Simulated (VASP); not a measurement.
Input of a VASP 6.6.1 run:

The input INCAR:

```
SYSTEM = InP
ALGO = Normal ; EDIFF = 1E-6
ENCUT = 500 ; GGA = PE
GGA_COMPAT = .False. ; ISIF = 2
ISMEAR = 0 ; LASPH = .True.
LCHARG = .False. ; LREAL = .False.
LWAVE = .False. ; NBANDS = 16
NELM = 120 ; PREC = Accurate
SIGMA = 0.02
```

File KPOINTS:

```
k-points
0
Gamma
  9 9 9
  0 0 0
```

POSCAR

```
InP
1.0
   -0.0317818973      2.9775665035      2.9775665035
    2.9775665035     -0.0317818973      2.9775665035
    2.9775665035      2.9775665035     -0.0317818973
In P
1 1
Direct
   -0.0008278002     -0.0008278002     -0.0008278002
    0.2508278002      0.2508278002      0.2508278002
```

Potentials or basis: VASP PAW PBE potentials, release 64 (In_d, P).

The run is started by

```console
$ cat potpaw_PBE.64/In_d/POTCAR potpaw_PBE.64/P/POTCAR > POTCAR
$ mpirun -np 1 vasp_std > vasp.out
```

(1) Predict the band gap on the k mesh.

(2) Predict the pressure.

Answers

(1) 0.31 eV.

(2) -0.8 GPa.

Caveat: the cell differs from its parent crystal (strained cell); semilocal functionals underestimate gaps, and a narrow one can read as zero; spin-orbit coupling is left out, which moves the levels of the heavy elements.

Time and hardware: the PBE single point behind this (2 atoms in its input) took 48 s on one MPI rank of Intel Xeon 8481C. The host was shared, so the time is rough.
